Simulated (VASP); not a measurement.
# Zr3Cl2 (R-3c) in VASP: a series of runs

Runs on Zr3Cl2. Level: PBE. Tasks: relaxation of cell and atoms, single point.

Program: VASP 6.6.1. These are calculated values, not measurements. Logs are shortened: lines on timing, memory, paths and dates and some standing lists are left out, and cuts for length are marked.

### Step 1. The cell of the first run

The structure is trigonal, space group R-3c (No. 167). Conventional cell: a = 6.380 Å, b = 6.380 Å, c = 17.419 Å, α = 90.00°, β = 90.00°, γ = 120.00°. Within 3.9 Å of Zr (site symmetry 2) lie 4 Cl at 2.49 to 2.64 Å and 12 Zr at 3.38 to 3.84 Å. Cl (site symmetry 3) has 6 Zr at 2.49 to 2.64 Å within 3.3 Å.

### Step 2. Relaxation of cell and atoms, PBE

INCAR reads:

```
SYSTEM = Zr3Cl2
PREC     = Accurate       ! precision mode
ENCUT    = 600            ! plane-wave cutoff, eV
EDIFF    = 1E-6           ! SCF threshold, eV
ISMEAR   = 0              ! smearing method
SIGMA    = 0.1            ! smearing width, eV
LREAL    = .FALSE.        ! projectors in reciprocal space
LASPH    = .TRUE.         ! aspherical terms in the spheres
NELM     = 100            ! most SCF steps
ALGO     = Normal         ! electronic algorithm
ISIF     = 3              ! what is computed and relaxed
LWAVE    = .FALSE.        ! write WAVECAR
LCHARG   = .FALSE.        ! write CHGCAR
GGA      = PE             ! functional
IBRION   = 2              ! ionic algorithm
NSW      = 90             ! ionic steps
EDIFFG   = -0.04          ! ionic threshold
```

KPOINTS reads:

```
regular mesh
0
G
  3 3 3
  0 0 0
```

POSCAR reads:

```
Zr3Cl2
1.0
    3.1900950851      1.8418022561      5.8064521135
   -3.1900950851      1.8418022561      5.8064521135
    0.0000000000     -3.6836045124      5.8064521135
Zr Cl
6 4
Direct
    0.0562500000      0.4437500000      0.7500000000
    0.7500000000      0.0562500000      0.4437500000
    0.4437500000      0.7500000000      0.0562500000
    0.9437500000      0.5562500000      0.2500000000
    0.2500000000      0.9437500000      0.5562500000
    0.5562500000      0.2500000000      0.9437500000
    0.8521800000      0.8521800000      0.8521800000
    0.6478200000      0.6478200000      0.6478200000
    0.1478200000      0.1478200000      0.1478200000
    0.3521800000      0.3521800000      0.3521800000
```

Potentials or basis: VASP PAW PBE potentials, release 64 (Zr_sv, Cl).

Launch:

```console
$ cat potpaw_PBE.64/Zr_sv/POTCAR potpaw_PBE.64/Cl/POTCAR > POTCAR
$ mpirun -np 1 vasp_std > vasp.out
```

OUTCAR:

```text
SYSTEM = Zr3Cl2
   PREC = Accurate
   ENCUT = 600
   EDIFF = 1E-6
   ISMEAR = 0
   LREAL = .FALSE.
   LASPH = .TRUE.
   NELM = 100
   ISIF = 3
   GGA = PE
   IBRION = 2
   NSW = 90
   EDIFFG = -0.04

 ion  position               nearest neighbor table
   1  0.056  0.444  0.750-   9 2.49  10 2.49   7 2.64   8 2.64   2 3.38   3 3.38   4 3.51   4 3.51
                             5 3.65   6 3.65   5 3.65   6 3.65   3 3.84   2 3.84   3 3.84   2 3.84
   2  0.750  0.056  0.444-  10 2.49   9 2.49   8 2.64   7 2.64   1 3.38   3 3.38   5 3.51   5 3.51
                             4 3.65   4 3.65   6 3.65   6 3.65   1 3.84   3 3.84   3 3.84   1 3.84
   3  0.444  0.750  0.056-   9 2.49  10 2.49   7 2.64   8 2.64   1 3.38   2 3.38   6 3.51   6 3.51
                             4 3.65   4 3.65   5 3.65   5 3.65   1 3.84   2 3.84   2 3.84   1 3.84
   4  0.944  0.556  0.250-   7 2.49   8 2.49   9 2.64  10 2.64   6 3.38   5 3.38   1 3.51   1 3.51
                             2 3.65   3 3.65   3 3.65   2 3.65   6 3.84   5 3.84   6 3.84   5 3.84
   5  0.250  0.944  0.556-   8 2.49   7 2.49  10 2.64   9 2.64   4 3.38   6 3.38   2 3.51   2 3.51
                             1 3.65   1 3.65   3 3.65   3 3.65   4 3.84   6 3.84   6 3.84   4 3.84
   6  0.556  0.250  0.944-   7 2.49   8 2.49   9 2.64  10 2.64   4 3.38   5 3.38   3 3.51   3 3.51
                             1 3.65   1 3.65   2 3.65   2 3.65   4 3.84   5 3.84   5 3.84   4 3.84
   7  0.852  0.852  0.852-   6 2.49   5 2.49   4 2.49   1 2.64   3 2.64   2 2.64
   8  0.648  0.648  0.648-   5 2.49   6 2.49   4 2.49   1 2.64   2 2.64   3 2.64
   9  0.148  0.148  0.148-   3 2.49   2 2.49   1 2.49   4 2.64   6 2.64   5 2.64
  10  0.352  0.352  0.352-   2 2.49   3 2.49   1 2.49   4 2.64   5 2.64   6 2.64

  LATTYP: Found a trigonal (rhomboedric) cell.
 ALAT       =     6.8763237525
 COS(alpha) =     0.5695481095

  Lattice vectors:

 A1 = (   3.1900950851,   1.8418022561,   5.8064521135)
 A2 = (  -3.1900950851,   1.8418022561,   5.8064521135)
 A3 = (   0.0000000000,  -3.6836045124,   5.8064521135)

Analysis of symmetry for initial positions (statically):
=====================================================================
 Subroutine PRICEL returns:
 Original cell was already a primitive cell.

 Routine SETGRP: Setting up the symmetry group for a
 trigonal (rhombohedral) supercell.

 Subroutine GETGRP returns: Found 12 space group operations
 (whereof  6 operations were pure point group operations)
 out of a pool of 12 trial point group operations.

The static configuration has the point symmetry S_6 .
 The point group associated with its full space group is D_3d.

Analysis of symmetry for dynamics (positions and initial velocities):
=====================================================================
 Subroutine PRICEL returns:
 Original cell was already a primitive cell.

 Routine SETGRP: Setting up the symmetry group for a
 trigonal (rhombohedral) supercell.

 Subroutine GETGRP returns: Found 12 space group operations
 (whereof  6 operations were pure point group operations)
 out of a pool of 12 trial point group operations.

The dynamic configuration has the point symmetry S_6 .
 The point group associated with its full space group is D_3d.

 Subroutine INISYM returns: Found 12 space group operations
 (whereof  6 operations are pure point group operations),
 and found     1 'primitive' translations

----------------------------------------------------------------------------------------

                                     Primitive cell

  volume of cell :     204.6957

  direct lattice vectors                    reciprocal lattice vectors
     3.190095085  1.841802256  5.806452113     0.156735140  0.090491075  0.057407402
    -3.190095085  1.841802256  5.806452113    -0.156735140  0.090491075  0.057407402
     0.000000000 -3.683604512  5.806452113     0.000000000 -0.180982151  0.057407402

  length of vectors
     6.876323752  6.876323752  6.876323753     0.189868767  0.189868767  0.189868767

  position of ions in fractional coordinates (direct lattice)
     0.056250000  0.443750000  0.750000000
     0.750000000  0.056250000  0.443750000
     0.443750000  0.750000000  0.056250000
     0.943750000  0.556250000  0.250000000
     0.250000000  0.943750000  0.556250000
     0.556250000  0.250000000  0.943750000
     0.852180000  0.852180000  0.852180000
     0.647820000  0.647820000  0.647820000
     0.147820000  0.147820000  0.147820000
     0.352180000  0.352180000  0.352180000

  ion indices of the primitive-cell ions
   primitive index   ion index
                 1           1
                 2           2
                 3           3
                 4           4
                 5           5
                 6           6
                 7           7
                 8           8
[... 22 lines left out ...]
     0.000000000  0.000000000  0.000000000

 Subroutine IBZKPT returns following result:
 ===========================================

 Found      6 irreducible k-points:

 Following reciprocal coordinates:
            Coordinates               Weight
  0.000000  0.000000  0.000000      1.000000
  0.333333  0.000000  0.000000      6.000000
  0.333333  0.333333  0.000000      6.000000
 -0.333333  0.333333  0.000000      6.000000
  0.333333  0.333333  0.333333      2.000000
 -0.333333  0.333333  0.333333      6.000000
   k-points           NKPTS =      6   k-points in BZ     NKDIM =      6   number of bands    NBANDS=     60
   number of dos      NEDOS =    301   number of ions     NIONS =     10
   total plane-waves  NPLWV = 175616
   dimension x,y,z NGX =    56 NGY =   56 NGZ =   56
   dimension x,y,z NGXF=   112 NGYF=  112 NGZF=  112
   ions per type =               6   4
   NGX,Y,Z   is equivalent  to a cutoff of  13.54, 13.54, 13.54 a.u.
   NGXF,Y,Z  is equivalent  to a cutoff of  27.08, 27.08, 27.08 a.u.
 SYSTEM =  Zr3Cl2
   PREC   = accura    normal or accurate (medium, high low for compatibility)
   ISTART =      0    job   : 0-new  1-cont  2-samecut
   ICHARG =      2    charge: 1-file 2-atom 10-const
   ISPIN  =      1    spin polarized calculation?
   LNONCOLLINEAR =      F non collinear calculations
   LSORBIT =      F    spin-orbit coupling
   LASPH  =      T    aspherical Exc in radial PAW
   ENCUT  =  600.0 eV  44.10 Ry    6.64 a.u.  13.73 13.73 13.73*2*pi/ulx,y,z
   NELM   =    100;   NELMIN=  2; NELMDL= -5     # of ELM steps
   EDIFF  = 0.1E-05   stopping-criterion for ELM
   LREAL  =      F    real-space projection
   EDIFFG = -.4E-01   stopping-criterion for IOM
   NSW    =     90    number of steps for IOM
   IBRION =      2    ionic relax: 0-MD 1-quasi-New 2-CG
   NFREE  =      1    steps in history (QN), initial steepest desc. (CG)
   ISIF   =      3    stress and relaxation
   ISYM   =      2    0-nonsym 1-usesym 2-fastsym
   POTIM  = 0.5000    time-step for ionic-motion
   TEBEG  =    0.0;   TEEND  =   0.0 temperature during run
   PSTRESS=    0.0 pullay stress
   NELECT =     100.0000    total number of electrons
   NUPDOWN=      -1.0000    fix difference up-down
   EMIN   =  10.00;   EMAX   =-10.00  energy-range for DOS
   EFERMI =   0.00;   METHOD = LEGACY
   ISMEAR =     0;   SIGMA  =   0.10  broadening in eV -4-tet -1-fermi 0-gaus
   EFERMI_NEDOS =   21; number of points for ismear=-14 and -15
   IALGO  =     38    algorithm
   IMIX   =      4    mixing-type and parameters
     AMIX     =   0.40;   BMIX     =  1.00
     AMIX_MAG =   1.60;   BMIX_MAG =  1.00
  volume/ion in A,a.u.               =      20.47       138.14
  Fermi-wavevector in a.u.,A,eV,Ry     =   1.289353  2.436524 22.618758  1.662432
  Thomas-Fermi vector in A             =   2.421251
   LORBIT       =      0    0 simple, 1 ext, 2 COOP (PROOUT), +10 PAW based schemes
   GGA     = PE    functional components
   LHFCALC =     F    Hartree Fock is set to
   AEXX    =    0.0000 exact exchange contribution
   IVDW    =     0    specifies the selected vdW correction
   LEPSILON=     F    determine dielectric tensor
   LRPA    =     F    only Hartree local field effects (RPA)
 conjugate gradient relaxation of ions
 non-spin polarized calculation
 Gauss-broadening in eV      SIGMA  =   0.10
  energy-cutoff  :      600.00
  volume of cell :      204.70
 maximum number of plane-waves:      6863
   NGX = 27   NGY = 27   NGZ = 27

--------------------------------------- Ionic step        1  -------------------------------------------

 number of electron     100.0000001 magnetization

 Free energy of the ion-electron system (eV)
  ---------------------------------------------------
  ext. energy  EPLUGINS =         0.00000000
  ---------------------------------------------------
  free energy    TOTEN  =       -60.90804913 eV

  energy without entropy =      -60.83809895  energy(sigma->0) =      -60.87307404

------------------------ aborting loop because EDIFF is reached ----------------------------------------

  FORCE on cell =-STRESS in cart. coord.  units (eV):
  Direction    XX          YY          ZZ          XY          YZ          ZX
  --------------------------------------------------------------------------------------
  -------------------------------------------------------------------------------------
  Total       -1.1309944     -1.1309944     -0.5481715     -0.0000000      0.0000000      0.0000000
  in kB       -8.8524260     -8.8524260     -4.2906030     -0.0000000      0.0000000      0.0000000
  external PRESSURE =      -7.3318183 kB  Pullay stress =       0.0000000 kB
[... 113 lines left out ...]
  FREE ENERGIE OF THE ION-ELECTRON SYSTEM (eV)
  ---------------------------------------------------
  free  energy   TOTEN  =       -61.0000996937 eV

  energy  without entropy=      -60.9347903125  energy(sigma->0) =      -60.96744500

 E-fermi :  10.0213     XC(G=0): -11.0480

 val. band max:       10.0069339707   @ k =  -0.3333   0.3333   0.0000
 cond. band min:      10.0834159222   @ k =   0.3333   0.0000   0.0000
 fundamental gap:      0.0764819515
 Fermi energy:        10.0212806092

 k-point     1 :       0.0000    0.0000    0.0000
  band No.  band energies     occupation
      1     -39.7821      2.00000
      2     -39.7625      2.00000
      3     -39.7220      2.00000
      4     -39.7220      2.00000
      5     -39.7217      2.00000
      6     -39.7217      2.00000
[... 367 lines left out ...]
     59      11.3438      0.00000
     60      11.6346      0.00000

[... ionic steps 4 to 19 ...]

--------------------------------------- Ionic step       20  -------------------------------------------

 number of electron     100.0000001 magnetization

------------------------ aborting loop because EDIFF is reached ----------------------------------------
[... 83 lines left out ...]
--------------------------------------- Ionic step       22  -------------------------------------------

 number of electron     100.0000001 magnetization

 Free energy of the ion-electron system (eV)
  ---------------------------------------------------
  ext. energy  EPLUGINS =         0.00000000
  ---------------------------------------------------
  free energy    TOTEN  =       -61.84678293 eV

  energy without entropy =      -61.81468988  energy(sigma->0) =      -61.83073641

 E-fermi :   9.9459     XC(G=0): -11.0220

 val. band max:        9.9156120178   @ k =  -0.3333   0.3333   0.0000
 cond. band min:      10.0224799120   @ k =   0.3333   0.0000   0.0000
 fundamental gap:      0.1068678942
 Fermi energy:         9.9459228777

 k-point     1 :       0.0000    0.0000    0.0000
  band No.  band energies     occupation
      1     -39.8489      2.00000
      2     -39.8309      2.00000
      3     -39.7888      2.00000
      4     -39.7888      2.00000
      5     -39.7886      2.00000
      6     -39.7886      2.00000
[... 404 lines left out ...]
  FREE ENERGIE OF THE ION-ELECTRON SYSTEM (eV)
  ---------------------------------------------------
  free  energy   TOTEN  =       -61.8467829343 eV

  energy  without entropy=      -61.8146898820  energy(sigma->0) =      -61.83073641

 reached required accuracy - stopping structural energy minimisation
```

It took 64 min on 1 thread of Intel Xeon 8259CL, shared host; peak memory 0.49 GiB.

What came out:

* Free energy: -61.8468 eV
* Relaxed volume: 20.04 Å³/atom
* Relaxed cell: a = 7.393 Å, b = 7.393 Å, c = 7.393 Å, α = 47.41°, β = 47.41°, γ = 47.41°
* Space group after relaxing (to 0.1 Å): R-3c (No. 167)
* Energy gained by relaxing: 93.9 meV/atom
* Ionic steps: 22
* Pressure after relaxing: 0.0 GPa
* Largest force after relaxing: 0.034 eV/Å
* Band gap on the k mesh: zero (bands 50 and 51 overlap by 0.39 eV)

Forces in eV/Å, atoms in the order of the input:
```
Zr   0.034  0.000  0.000
Zr  -0.017  0.030  0.000
Zr  -0.017 -0.030  0.000
Zr  -0.034  0.000  0.000
Zr   0.017 -0.030  0.000
Zr   0.017  0.030  0.000
Cl   0.000  0.000  0.030
Cl   0.000  0.000 -0.030
Cl   0.000  0.000 -0.030
Cl   0.000  0.000  0.030
```

The path:
```csv
step,energy change (eV),largest force (eV/Å),pressure (GPa),volume (Å³)
1,0.0000,0.5925,-0.73,204.70
2,-0.0652,0.4576,0.44,201.93
3,-0.0921,0.3975,1.99,198.79
4,-0.1241,0.4535,1.70,199.24
5,-0.1968,0.6136,0.88,200.57
6,-0.2250,0.8961,-0.46,203.22
7,-0.2708,0.8914,-0.74,203.54
8,-0.3947,0.8661,-1.51,204.48
9,-0.5421,0.9108,-2.70,206.20
10,-0.7466,0.7060,-1.00,201.85
11,-0.8643,0.3054,2.38,195.24
12,-0.9170,0.0400,1.00,198.09
13,-0.9200,0.1052,0.63,198.96
14,-0.9252,0.0465,-0.01,200.14
15,-0.9254,0.0389,-0.16,200.43
16,-0.9273,0.0426,-0.11,200.33
17,-0.9320,0.0545,0.04,200.02
18,-0.9353,0.0818,0.41,199.38
19,-0.9369,0.0716,0.25,199.72
20,-0.9382,0.0549,0.01,200.30
21,-0.9383,0.0494,-0.07,200.50
22,-0.9387,0.0342,-0.01,200.40
```

Final structure:
```cif
data_structure
_symmetry_space_group_name_H-M 'P 1'
_symmetry_Int_Tables_number 1
_cell_length_a 7.3930
_cell_length_b 7.3930
_cell_length_c 7.3930
_cell_angle_alpha 47.413
_cell_angle_beta 47.413
_cell_angle_gamma 47.413
_cell_volume 200.40
loop_
_atom_site_label
_atom_site_type_symbol
_atom_site_fract_x
_atom_site_fract_y
_atom_site_fract_z
_atom_site_occupancy
Zr1 Zr 0.09750 0.40250 0.75000 1
Zr2 Zr 0.75000 0.09750 0.40250 1
Zr3 Zr 0.40250 0.75000 0.09750 1
Zr4 Zr 0.90250 0.59750 0.25000 1
Zr5 Zr 0.25000 0.90250 0.59750 1
Zr6 Zr 0.59750 0.25000 0.90250 1
Cl1 Cl 0.83355 0.83355 0.83355 1
Cl2 Cl 0.66645 0.66645 0.66645 1
Cl3 Cl 0.16645 0.16645 0.16645 1
Cl4 Cl 0.33355 0.33355 0.33355 1
```

Levels at points of the mesh, in eV from the Fermi level:
| k point | band 46 | band 47 | band 48 | band 49 | band 50 | band 51 | band 52 | band 53 | band 54 | band 55 |
| --- | --- | --- | --- | --- | --- | --- | --- | --- | --- | --- |
| (0.00, 0.00, 0.00) | -1.18 | -0.79 | -0.79 | -0.74 | -0.74 | -0.43 | -0.43 | 0.30 | 0.30 | 0.97 |

Caveat: the k points lie up to 0.42 Å⁻¹ apart in the final cell.

### Step 3. Single point, PBE

This run uses another cell than the first one, of 20.01 Å³/atom.

INCAR reads:

```
SYSTEM = Zr3Cl2
ALGO = Normal
EDIFF = 1E-6
ENCUT = 520
GGA = PE
ISIF = 2
ISMEAR = 0
LASPH = .True.
LCHARG = .True.
LELF = .True.
LREAL = .False.
LVHAR = .True.
LWAVE = .False.
NBANDS = 61
NELM = 60
PREC = Accurate
SIGMA = 0.1
```

KPOINTS reads:

```
k-points
0
Gamma
  6 6 6
  0 0 0
```

POSCAR reads:

```
Zr3Cl2
1.0
    2.9722435451      1.7160256108      6.5388201711
   -2.9722435451      1.7160256108      6.5388201711
    0.0000000000     -3.4320512217      6.5388201711
Zr Cl
6 4
Direct
    0.5980958356      0.9019041644      0.2500000000
    0.2500000000      0.5980958356      0.9019041644
    0.9019041644      0.2500000000      0.5980958356
    0.4019041644      0.0980958356      0.7500000000
    0.7500000000      0.4019041644      0.0980958356
    0.0980958356      0.7500000000      0.4019041644
    0.3334584055      0.3334584055      0.3334584055
    0.1665415945      0.1665415945      0.1665415945
    0.6665415945      0.6665415945      0.6665415945
    0.8334584055      0.8334584055      0.8334584055
```

Potentials or basis: VASP PAW PBE potentials, release 64 (Zr_sv, Cl).

Launch:

```console
$ cat potpaw_PBE.64/Zr_sv/POTCAR potpaw_PBE.64/Cl/POTCAR > POTCAR
$ mpirun -np 1 vasp_std > vasp.out
```

Wall time 20 min (1 thread of Intel Xeon 8259CL, shared host); peak memory 0.6 GiB.

The run converged. Its results:

```yaml
Free_energy: -61.8228 eV
Pressure: 0.2 GPa
Largest_force: 0.041 eV/Å
Band_gap_on_the_k_mesh: zero (bands 50 and 51 overlap by 0.49 eV)
```

Forces on the atoms (eV/Å):
```
Zr   0.041  0.000  0.000
Zr  -0.020  0.035  0.000
Zr  -0.020 -0.035  0.000
Zr  -0.041  0.000  0.000
Zr   0.020 -0.035  0.000
Zr   0.020  0.035  0.000
Cl   0.000  0.000 -0.018
Cl   0.000  0.000  0.018
Cl   0.000  0.000  0.018
Cl   0.000  0.000 -0.018
```

Stress tensor (GPa, compression positive):
```
0.01 0.00 0.00
0.00 0.01 0.00
0.00 0.00 0.48
```

Levels at points of the mesh, in eV from the Fermi level:
| k point | band 46 | band 47 | band 48 | band 49 | band 50 | band 51 | band 52 | band 53 | band 54 | band 55 |
| --- | --- | --- | --- | --- | --- | --- | --- | --- | --- | --- |
| (0.00, 0.00, 0.00) | -1.10 | -0.72 | -0.72 | -0.67 | -0.67 | -0.35 | -0.35 | 0.38 | 0.38 | 1.06 |
| (0.50, 0.00, 0.00) | -1.67 | -0.79 | -0.79 | -0.56 | -0.56 | 0.42 | 0.42 | 0.74 | 0.74 | 0.89 |
| (0.50, 0.50, 0.00) | -1.38 | -1.25 | -0.65 | -0.58 | -0.24 | 0.21 | 0.30 | 0.57 | 0.90 | 0.92 |
| (0.50, 0.50, 0.50) | -1.24 | -1.24 | -1.24 | 0.13 | 0.13 | 0.13 | 0.13 | 1.08 | 1.08 | 1.08 |

The gap in the log of VASP goes by the Fermi energy; the results here count the filled bands.